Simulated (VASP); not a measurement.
Set up this calculation in VASP 6.6.1, as the native input.

- Task: relaxation of cell and atoms
- Functional: PBE
- Potentials or basis: VASP PAW PBE potentials, release 64 (Bi_d, As, S)
- Cutoff: 600 eV
- k mesh: 12 × 12 × 6
- Occupations: gaussian, width 0.1 eV
- Spin: no spin polarisation
- Dipole correction: no
- Further INCAR settings: ALGO = Normal; EDIFF = 1e-07; IBRION = 2; EDIFFG = -0.01; NSW = 100; ISIF = 3

The structure of BiAsS lies in POSCAR:

```
BiAsS
1.0
    4.6319876998      0.0000000000      0.0000000000
   -2.3159938499      4.0114190180      0.0000000000
    0.0000000000      0.0000000000      7.4881529533
Bi As S
2 2 2
Direct
    0.0000000000      0.0000000000      0.5000000000
    0.0000000000      0.0000000000      0.0000000000
    0.3333333333      0.6666666667      0.2500000000
    0.6666666667      0.3333333333      0.7500000000
    0.6666666667      0.3333333333      0.2500000000
    0.3333333333      0.6666666667      0.7500000000
```

The cell was generated, and may not be a known phase.

The input as run:

INCAR

```
PREC = Accurate
ENCUT = 600
EDIFF = 1E-7
ISMEAR = 0
SIGMA = 0.1
LREAL = False
LASPH = True
NELM = 60
ALGO = Normal
ISIF = 3
LWAVE = False
LCHARG = False
GGA = PE
IBRION = 2
NSW = 100
EDIFFG = -0.01
```

KPOINTS

```
regular mesh
0
Gamma
  12 12 6
```

Potentials or basis: VASP PAW PBE potentials, release 64 (Bi_d, As, S).

The run is started by

```sh
$ cat potpaw_PBE.64/Bi_d/POTCAR potpaw_PBE.64/As/POTCAR potpaw_PBE.64/S/POTCAR > POTCAR
$ mpirun -np 1 vasp_std > vasp.out
```

Results of the run:

```yaml
Relaxed_volume: 22.85 Å³/atom
Relaxed_cell: a = 4.633 Å, b = 4.633 Å, c = 7.376 Å, α = 90.00°, β = 90.00°, γ = 120.00°
Space_group_after_relaxing_to_0.1_Å: P6_3/mmc (No. 194)
Energy_gained_by_relaxing: 1.1 meV/atom
Ionic_steps: 5
Pressure_after_relaxing: 0.0 GPa
Band_gap_on_the_k_mesh: zero (bands 26 and 27 overlap by 1.43 eV)
```

Caveat: spin-orbit coupling is left out, which moves the levels of the heavy elements.

Wall time 9.2 min on 1 thread of Intel(R) Xeon(R) 6975P-C (Granite Rapids) (shared host), peak memory 0.57 GiB.
